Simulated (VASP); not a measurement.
Here is a VASP 6.6.1 calculation.

The input INCAR:

```
PREC     = Accurate       # precision mode
ENCUT    = 400            # plane-wave cutoff, eV
EDIFF    = 1E-6           # SCF threshold, eV
ISMEAR   = 0              # smearing method
SIGMA    = 0.03           # smearing width, eV
LREAL    = False          # projectors in reciprocal space
LASPH    = True           # aspherical terms in the spheres
NELM     = 120            # most SCF steps
ALGO     = Normal         # electronic algorithm
ISIF     = 2              # what is computed and relaxed
LWAVE    = False          # write WAVECAR
LCHARG   = False          # write CHGCAR
LDIPOL   = True         
IDIPOL   = 3            
DIPOL    = 0.5 0.5 0.500
GGA      = PE             # functional
NBANDS   = 96             # bands
GGA_COMPAT= False        
NELMDL   = -8
```

The input KPOINTS:

```
Automatic mesh
0
Gamma
  6 6 1
```

The input POSCAR:

```
ZnSe
1.0
    4.0538030787      0.0000000000      0.0000000000
    0.0000000000      5.7329433128      0.0000000000
    0.0000000000      0.0000000000     30.2151989212
Zn Se
9 9
Direct
    0.0000000000      0.0607547454      0.2478883874
    0.5000000000      0.4862050823      0.2953029706
    0.0000000000     -0.0086049224      0.3669070143
    0.5000000000      0.4898458395      0.4324511131
    0.0000000000     -0.0082029717      0.5000003738
    0.5000000000      0.4898458397      0.5675496333
    0.0000000000     -0.0086049232      0.6330937293
    0.5000000000      0.4862050624      0.7046977779
    0.0000000000      0.0607547460      0.7521123577
    0.5000000000      0.2586080046      0.2263070708
    0.0000000000      0.7381646808      0.2996892954
    0.5000000000      0.2431407289      0.3649490560
    1.0000000000      0.7401903352      0.4332657768
    0.5000000000      0.2415940273      0.5000003732
    0.0000000000      0.7401903277      0.5667349695
    0.5000000000      0.2431407237      0.6350516920
    0.0000000000      0.7381646738      0.7003114493
    0.5000000000      0.2586080002      0.7736936759
```

Potentials or basis: VASP PAW PBE potentials, release 64 (Zn, Se).

Run with:

```sh
$ cat potpaw_PBE.64/Zn/POTCAR potpaw_PBE.64/Se/POTCAR > POTCAR
$ mpirun -np 1 vasp_std > vasp.out
```

(1) Estimate the largest force.

(2) Predict the band gap on the k mesh.

Answers

(1) 0.033 eV/Å.

(2) 1.49 eV.

Cost: the PBE single point behind this (18 atoms in its input) needed 30 min of wall time on one MPI rank of Intel Xeon Platinum 8488C (Sapphire Rapids). The host was shared, so the time is rough.
